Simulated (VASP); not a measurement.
# AlRu in VASP: single point with PBE

Aim: the single point of AlRu with PBE.

All numbers are computed with VASP 6.6.1; they aren't measurements. Logs are shortened: lines on timing, memory, paths and dates and some standing lists are left out, and cuts for length are marked.

## 1. The cell of the first run

The cell holds a slab with vacuum, 18 atoms: a = 4.248 Å, b = 5.203 Å, c = 23.810 Å, α = 90.00°, β = 90.00°, γ = 90.00°.

## 2. Single point, PBE

Input file INCAR:

```
SYSTEM = AlRu
ALGO = Normal
DIPOL = 0.5 0.5 0.500
EDIFF = 1E-6
ENCUT = 400
GGA = PE
GGA_COMPAT = .FALSE.
IDIPOL = 3
ISIF = 2
ISMEAR = 1
LASPH = .TRUE.
LCHARG = .FALSE.
LDIPOL = .TRUE.
LREAL = .FALSE.
LWAVE = .FALSE.
NBANDS = 92
NELM = 120
NELMDL = -8
PREC = Accurate
SIGMA = 0.1
```

Input file KPOINTS:

```
k-points
0
G
  7 5 1
  0 0 0
```

Input file POSCAR:

```
AlRu
1.0
    4.2479899928      0.0000000000      0.0000000000
    0.0000000000      5.2027039345      0.0000000000
    0.0000000000      0.0000000000     23.8103334705
Ru Al
9 9
Direct
    0.0000000000     -0.0159565562      0.2985665552
    0.5000000000      0.6822473466      0.3419588026
    0.0000000000      0.3349217181      0.3981894357
    0.5000000000      0.0054721226      0.4496257384
    0.0000000000      0.6666666852      0.5000000004
    0.5000000000      0.3278612106      0.5503742688
    0.0000000000     -0.0015883975      0.6018105600
    0.5000000000      0.6510860078      0.6580411944
    0.0000000000      0.3492898751      0.7014334413
    0.0000000000      0.4812916768      0.2981668996
    0.5000000000      0.1789937984      0.3462114724
    0.0000000000      0.8343977648      0.3987331083
    0.5000000000      0.5071515355      0.4467450806
    0.0000000000      0.1666666970      0.4999999952
    0.5000000000      0.8261817681      0.5532549267
    0.0000000000      0.4989355566      0.6012668905
    0.5000000000      0.1543395413      0.6537885351
    0.0000000000      0.8520416490      0.7018330949
```

Potentials or basis: VASP PAW PBE potentials, release 64 (Ru_pv, Al).

On the command line:

```console
$ cat potpaw_PBE.64/Ru_pv/POTCAR potpaw_PBE.64/Al/POTCAR > POTCAR
$ mpirun -np 1 vasp_std > vasp.out
```

OUTCAR:

```text
SYSTEM = AlRu
   EDIFF = 1E-6
   ENCUT = 400
   GGA = PE
   ISIF = 2
   ISMEAR = 1
   LASPH = .TRUE.
   LREAL = .FALSE.
   NELM = 120
   NELMDL = -8
   PREC = Accurate

 ion  position               nearest neighbor table
   1  0.000  0.984  0.299-  12 2.51  10 2.59  11 2.61  11 2.61  10 2.62   2 2.84   2 2.84   3 2.99

   2  0.500  0.682  0.342-  11 2.59  10 2.59  10 2.59  11 2.62  12 2.64  12 2.64  13 2.66   1 2.84
                             1 2.84   4 3.07   3 3.09   3 3.09
   3  0.000  0.335  0.398-  10 2.50  14 2.58  13 2.58  13 2.58  11 2.59  11 2.59  12 2.60  12 2.60
                             5 2.98   4 2.99   4 2.99   1 2.99   2 3.09   2 3.09
   4  0.500  0.005  0.450-  14 2.58  14 2.58  13 2.59  12 2.60  12 2.60  13 2.61  11 2.62  15 2.64
                             6 2.93   3 2.99   3 2.99   5 3.01   5 3.01   2 3.07
   5  0.000  0.667  0.500-  12 2.56  16 2.56  14 2.60  14 2.60  15 2.61  15 2.61  13 2.61  13 2.61
                             7 2.98   3 2.98   4 3.01   4 3.01   6 3.01   6 3.01
   6  0.500  0.328  0.550-  14 2.58  14 2.58  15 2.59  16 2.60  16 2.60  15 2.61  17 2.62  13 2.64
                             4 2.93   7 2.99   7 2.99   5 3.01   5 3.01   8 3.07
   7  0.000  0.998  0.602-  18 2.50  14 2.58  15 2.58  15 2.58  17 2.59  17 2.59  16 2.60  16 2.60
                             5 2.98   6 2.99   6 2.99   9 2.99   8 3.09   8 3.09
   8  0.500  0.651  0.658-  17 2.59  18 2.59  18 2.59  17 2.62  16 2.64  16 2.64  15 2.66   9 2.84
                             9 2.84   6 3.07   7 3.09   7 3.09
   9  0.000  0.349  0.701-  16 2.51  18 2.59  17 2.61  17 2.61  18 2.62   8 2.84   8 2.84   7 2.99
[... 4 lines left out ...]
                            10 2.88  13 2.94  12 3.05  12 3.05
  12  0.000  0.834  0.399-   1 2.51   5 2.56   3 2.60   4 2.60   4 2.60   3 2.60   2 2.64   2 2.64
                            13 2.95  13 2.95  14 2.97  10 3.02  11 3.05  11 3.05
  13  0.500  0.507  0.447-   3 2.58   3 2.58   4 2.59   5 2.61   5 2.61   4 2.61   6 2.64   2 2.66
                            11 2.94  12 2.95  12 2.95  15 3.03  14 3.04  14 3.04
  14  0.000  0.167  0.500-   3 2.58   7 2.58   4 2.58   4 2.58   6 2.58   6 2.58   5 2.60   5 2.60
                            16 2.97  12 2.97  13 3.04  13 3.04  15 3.04  15 3.04
  15  0.500  0.826  0.553-   7 2.58   7 2.58   6 2.59   5 2.61   5 2.61   6 2.61   4 2.64   8 2.66
                            17 2.94  16 2.95  16 2.95  13 3.03  14 3.04  14 3.04
  16  0.000  0.499  0.601-   9 2.51   5 2.56   7 2.60   6 2.60   6 2.60   7 2.60   8 2.64   8 2.64
                            15 2.95  15 2.95  14 2.97  18 3.02  17 3.05  17 3.05
  17  0.500  0.154  0.654-   8 2.59   7 2.59   7 2.59   9 2.61   9 2.61   8 2.62   6 2.62  18 2.88
                            18 2.88  15 2.94  16 3.05  16 3.05
  18  0.000  0.852  0.702-   7 2.50   8 2.59   8 2.59   9 2.59   9 2.62  17 2.88  17 2.88  16 3.02

  LATTYP: Found a simple orthorhombic cell.
 ALAT       =     4.2479899928
 B/A-ratio  =     1.2247448660
 C/A-ratio  =     5.6050822885

  Lattice vectors:

 A1 = (   4.2479899928,   0.0000000000,   0.0000000000)
 A2 = (   0.0000000000,   5.2027039345,   0.0000000000)
 A3 = (   0.0000000000,   0.0000000000,  23.8103334705)

Analysis of symmetry for initial positions (statically):
=====================================================================
 Subroutine PRICEL returns:
 Original cell was already a primitive cell.

 Routine SETGRP: Setting up the symmetry group for a
 simple orthorhombic supercell.

 Subroutine GETGRP returns: Found  4 space group operations
 (whereof  2 operations were pure point group operations)
 out of a pool of  8 trial point group operations.

The static configuration has the point symmetry C_1h.
 The point group associated with its full space group is C_2h.

Analysis of symmetry for dynamics (positions and initial velocities):
=====================================================================
 Subroutine PRICEL returns:
 Original cell was already a primitive cell.

 Routine SETGRP: Setting up the symmetry group for a
 simple orthorhombic supercell.

 Subroutine GETGRP returns: Found  4 space group operations
 (whereof  2 operations were pure point group operations)
 out of a pool of  8 trial point group operations.

The dynamic configuration has the point symmetry C_1h.
 The point group associated with its full space group is C_2h.

 Subroutine INISYM returns: Found  4 space group operations
 (whereof  2 operations are pure point group operations),
 and found     1 'primitive' translations

----------------------------------------------------------------------------------------

                                     Primitive cell

  volume of cell :     526.2330

[... 73 lines left out ...]
 Found     12 irreducible k-points:

 Following reciprocal coordinates:
            Coordinates               Weight
  0.000000  0.000000  0.000000      1.000000
  0.142857  0.000000  0.000000      2.000000
  0.285714  0.000000  0.000000      2.000000
  0.428571  0.000000  0.000000      2.000000
  0.000000  0.200000  0.000000      2.000000
  0.142857  0.200000  0.000000      4.000000
  0.285714  0.200000  0.000000      4.000000
  0.428571  0.200000  0.000000      4.000000
  0.000000  0.400000  0.000000      2.000000
  0.142857  0.400000  0.000000      4.000000
  0.285714  0.400000  0.000000      4.000000
  0.428571  0.400000  0.000000      4.000000
   k-points           NKPTS =     12   k-points in BZ     NKDIM =     12   number of bands    NBANDS=     92
   number of dos      NEDOS =    301   number of ions     NIONS =     18
   total plane-waves  NPLWV = 161280
   dimension x,y,z NGX =    28 NGY =   36 NGZ =  160
   dimension x,y,z NGXF=    56 NGYF=   72 NGZF=  320
   ions per type =               9   9
   NGX,Y,Z   is equivalent  to a cutoff of  10.96, 11.50, 11.17 a.u.
   NGXF,Y,Z  is equivalent  to a cutoff of  21.92, 23.01, 22.34 a.u.
 SYSTEM =  AlRu
   PREC   = accura    normal or accurate (medium, high low for compatibility)
   ISTART =      0    job   : 0-new  1-cont  2-samecut
   ICHARG =      2    charge: 1-file 2-atom 10-const
   ISPIN  =      1    spin polarized calculation?
   LNONCOLLINEAR =      F non collinear calculations
   LSORBIT =      F    spin-orbit coupling
   LASPH  =      T    aspherical Exc in radial PAW
   ENCUT  =  400.0 eV  29.40 Ry    5.42 a.u.   6.93  8.48 38.83*2*pi/ulx,y,z
   NELM   =    120;   NELMIN=  2; NELMDL= -8     # of ELM steps
   EDIFF  = 0.1E-05   stopping-criterion for ELM
   LREAL  =      F    real-space projection
   EDIFFG = 0.1E-04   stopping-criterion for IOM
   NSW    =      0    number of steps for IOM
   IBRION =     -1    ionic relax: 0-MD 1-quasi-New 2-CG
   NFREE  =      0    steps in history (QN), initial steepest desc. (CG)
   ISIF   =      2    stress and relaxation
   ISYM   =      2    0-nonsym 1-usesym 2-fastsym
   POTIM  = 0.5000    time-step for ionic-motion
   TEBEG  =    0.0;   TEEND  =   0.0 temperature during run
   PSTRESS=    0.0 pullay stress
   NELECT =     153.0000    total number of electrons
   NUPDOWN=      -1.0000    fix difference up-down
   EMIN   =  10.00;   EMAX   =-10.00  energy-range for DOS
   EFERMI =   0.00;   METHOD = LEGACY
   ISMEAR =     1;   SIGMA  =   0.10  broadening in eV -4-tet -1-fermi 0-gaus
   EFERMI_NEDOS =   21; number of points for ismear=-14 and -15
   IALGO  =     38    algorithm
   IMIX   =      4    mixing-type and parameters
     AMIX     =   0.40;   BMIX     =  1.00
     AMIX_MAG =   1.60;   BMIX_MAG =  1.00
  volume/ion in A,a.u.               =      29.24       197.29
  Fermi-wavevector in a.u.,A,eV,Ry     =   1.084541  2.049485 16.003568  1.176229
  Thomas-Fermi vector in A             =   2.220633
   LORBIT       =      0    0 simple, 1 ext, 2 COOP (PROOUT), +10 PAW based schemes
   GGA     = PE    functional components
   LHFCALC =     F    Hartree Fock is set to
   AEXX    =    0.0000 exact exchange contribution
   IVDW    =     0    specifies the selected vdW correction
   LEPSILON=     F    determine dielectric tensor
   LRPA    =     F    only Hartree local field effects (RPA)
 non-spin polarized calculation
 Methfessel and Paxton  Order N= 1 SIGMA  =   0.10
  energy-cutoff  :      400.00
  volume of cell :      526.23
 maximum number of plane-waves:      9618
 NGX is ok and might be reduce to    28
   NGX = 13   NGY = 17   NGZ = 77

 dipolmoment           0.000000      0.000000     -0.000000 electrons x Angstroem

 number of electron     153.0000044 magnetization

 dipolmoment           0.000000      0.000000      0.000000 electrons x Angstroem

 Free energy of the ion-electron system (eV)
  ---------------------------------------------------
  ext. energy  EPLUGINS =         0.00000000
  ---------------------------------------------------
  free energy    TOTEN  =      -121.31777075 eV

  energy without entropy =     -121.32309362  energy(sigma->0) =     -121.31954504

 E-fermi :   2.5536     XC(G=0):  -6.6869

 val. band max:        2.5509138583   @ k =   0.1429   0.2000   0.0000
 cond. band min:       2.5636931622   @ k =   0.1429   0.0000   0.0000
 fundamental gap:      0.0127793039
 Fermi energy:         2.5536484336

 k-point     1 :       0.0000    0.0000    0.0000
  band No.  band energies     occupation
      1     -39.4948      2.00000
      2     -39.4945      2.00000
      3     -39.4508      2.00000
      4     -39.4489      2.00000
      5     -39.4042      2.00000
      6     -39.3899      2.00000
[... 1081 lines left out ...]
     87       4.8500      0.00000
     88       4.9721      0.00000
 [bands above 88 left out]

------------------------ aborting loop because EDIFF is reached ----------------------------------------

 vacuum level on the upper side and lower side of the slab       (xc-potential included)        -0.148        -0.148

  FORCE on cell =-STRESS in cart. coord.  units (eV):
  Direction    XX          YY          ZZ          XY          YZ          ZX
  --------------------------------------------------------------------------------------
  -------------------------------------------------------------------------------------
  Total       -7.0247525     -8.0733630     -0.7335752      0.0000000      0.0086375      0.0000000
  in kB      -21.3876729    -24.5802892     -2.2334547      0.0000000      0.0262978      0.0000000
  external PRESSURE =     -16.0671390 kB  Pullay stress =       0.0000000 kB

 VOLUME and BASIS-vectors are now :
 -----------------------------------------------------------------------------
  energy-cutoff  :      400.00
  volume of cell :      526.23
      direct lattice vectors                 reciprocal lattice vectors
     4.247989993  0.000000000  0.000000000     0.235405451  0.000000000  0.000000000
     0.000000000  5.202703934  0.000000000     0.000000000  0.192207747  0.000000000
     0.000000000  0.000000000 23.810333471     0.000000000  0.000000000  0.041998572

 POSITION                                       TOTAL-FORCE (eV/Angst)
 -----------------------------------------------------------------------------------
      0.00000      5.11969      7.10897         0.000000      0.037974      0.030549
      2.12399      3.54953      8.14215         0.000000      0.022660      0.005951
      0.00000      1.74250      9.48102         0.000000     -0.007948     -0.015220
      2.12399      0.02847     10.70574         0.000000     -0.020786     -0.006002
      0.00000      3.46847     11.90517         0.000000      0.000000      0.000000
      2.12399      1.70576     13.10459         0.000000      0.020786      0.006002
[... 10 lines left out ...]
      2.12399      0.80298     15.56692         0.000000      0.002952      0.009421
      0.00000      4.43292     16.71088         0.000000      0.034685      0.038812
 -----------------------------------------------------------------------------------
    total drift:                                0.000000     -0.000414      0.000108

  FREE ENERGIE OF THE ION-ELECTRON SYSTEM (eV)
  ---------------------------------------------------
  free  energy   TOTEN  =      -121.3177707540 eV

  energy  without entropy=     -121.3230936169  energy(sigma->0) =     -121.31954504

 vacuum level on the upper side and lower side of the slab         6.951         6.951
```

It took 25 min on 1 thread of Oxide Virtual Turin-like, shared host; peak memory 0.52 GiB.

What came out:

```
Free energy            : -121.3178 eV
Largest force          : 0.052 eV/Å
Band gap on the k mesh : zero (an odd number of electrons rules out a gap without spin polarisation)
```

Forces in eV/Å, atoms in the order of the input:
```
Ru   0.000  0.038  0.031
Ru   0.000  0.023  0.006
Ru   0.000 -0.008 -0.015
Ru   0.000 -0.021 -0.006
Ru   0.000  0.000  0.000
Ru   0.000  0.021  0.006
Ru   0.000  0.008  0.015
Ru   0.000 -0.023 -0.006
Ru   0.000 -0.038 -0.031
Al   0.000 -0.035 -0.039
Al   0.000 -0.003 -0.009
Al   0.000 -0.015  0.014
Al   0.000 -0.010  0.002
Al   0.000  0.000  0.000
Al   0.000  0.010 -0.002
Al   0.000  0.015 -0.014
Al   0.000  0.003  0.009
Al   0.000  0.035  0.039
```

Levels at points of the mesh, in eV from the Fermi level:
```
           k point  band 74  band 75  band 76  band 77  band 78  band 79
(0.00, 0.00, 0.00)    -0.13    -0.03    -0.01     0.05     0.22     0.35
```
